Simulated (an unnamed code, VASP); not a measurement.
**Two plane-wave programs on InGa3P4**

Contents of INCAR:

```
SYSTEM = InGa3P4
ALGO = Normal
EDIFF = 1E-7
EDIFFG = -0.01
ENCUT = 520
GGA = PE
IBRION = 2
ISIF = 2
ISMEAR = 0
KPAR = 4
LASPH = .True.
LCHARG = .False.
LREAL = .False.
LWAVE = .False.
NELM = 60
NSW = 50
PREC = Accurate
SIGMA = 0.02
```

Contents of KPOINTS:

```
k-points
0
Gamma
  6 6 6
  0 0 0
```

File POSCAR:

```
InGa3P4
1.0
    5.4469430577      0.0000000000      0.0000000000
    0.0000000000      5.4469430577      0.0000000000
    0.0000000000      0.0000000000      5.4469430577
In Ga P
1 3 4
Direct
    0.5000000000      0.5000000000      0.5000000000
    0.0000000000      0.0000000000      0.5000000000
    0.0000000000      0.5000000000      0.0000000000
    0.5000000000      0.0000000000      0.0000000000
    0.7604870636      0.7604870636      0.7604870636
    0.7604870636      0.2395129364      0.2395129364
    0.2395129364      0.7604870636      0.2395129364
    0.2395129364      0.2395129364      0.7604870636
```

Input for the unnamed code:

```yaml
crystal:
  lattice:
    - [5.4469430577, 0.0, 0.0]
    - [0.0, 5.4469430577, 0.0]
    - [0.0, 0.0, 5.4469430577]
  atoms:
    - { symbol: In, position: [0.5, 0.5, 0.5] }
    - { symbol: Ga, position: [0.0, 0.0, 0.5] }
    - { symbol: Ga, position: [0.0, 0.5, 0.0] }
    - { symbol: Ga, position: [0.5, 0.0, 0.0] }
    - { symbol: P, position: [0.7604870636, 0.7604870636, 0.7604870636] }
    - { symbol: P, position: [0.7604870636, 0.2395129364, 0.2395129364] }
    - { symbol: P, position: [0.2395129364, 0.7604870636, 0.2395129364] }
    - { symbol: P, position: [0.2395129364, 0.2395129364, 0.7604870636] }
basis:
  ecutwfc: 420
kpoints:
  mp_grid: { grid: [6, 6, 6] }
hamiltonian:
  xc: pbe
scf:
  occupations: { method: gaussian, width: 0.02 }
output:
  forces: true
  stress: true
  eigenvalues: true
  write_density: true
  write_potential: true
  elf: true
  volumetric_format: npy
relax:
  adjacent_minimum: "off"
  f_tol: 0.01
  max_steps: 30
```

Alike in both runs: task relaxation of the atoms; functional PBE; k mesh 6 × 6 × 6; occupations gaussian, width 0.02 eV; no spin polarisation.

|  | VASP | unnamed code |
| --- | --- | --- |
| version | VASP 6.6.1 | unnamed code |
| potentials or method | VASP PAW PBE potentials, release 64 (In_d, Ga_d, P) | scalar-relativistic, plane waves, PAW |
| plane-wave cutoff (eV) | 520 | 420 |
| valence electrons in the cell | 72 | 72 |

|  | VASP | unnamed code | unnamed code less VASP |
| --- | --- | --- | --- |
| gap on the k mesh at the Fermi level, each at its own relaxed structure (eV) | 1.42 | 1.42 | 0.000 |

The unnamed code's warnings: stress scf threshold loose.

How long it took:

|  | unnamed code | VASP |
| --- | --- | --- |
| wall time | 8.5 s | not given |
| run on | 4 threads | 4 cores (one MPI rank each) |
| processor | Arm Neoverse V2 | AMD EPYC 9755 |
| launch command | `dft run input.yaml --threads 4 --pin off --max-ram 8192MiB --backend cpu --events-out ev --progress --plain --runs-dir out` | `mpirun -np 4 vasp_std > vasp.out` |

Each time is that of a single run on a host shared with other jobs, which can slow it. The unnamed code's time covers its whole relaxation, of 2 steps. The unnamed code was a development build.
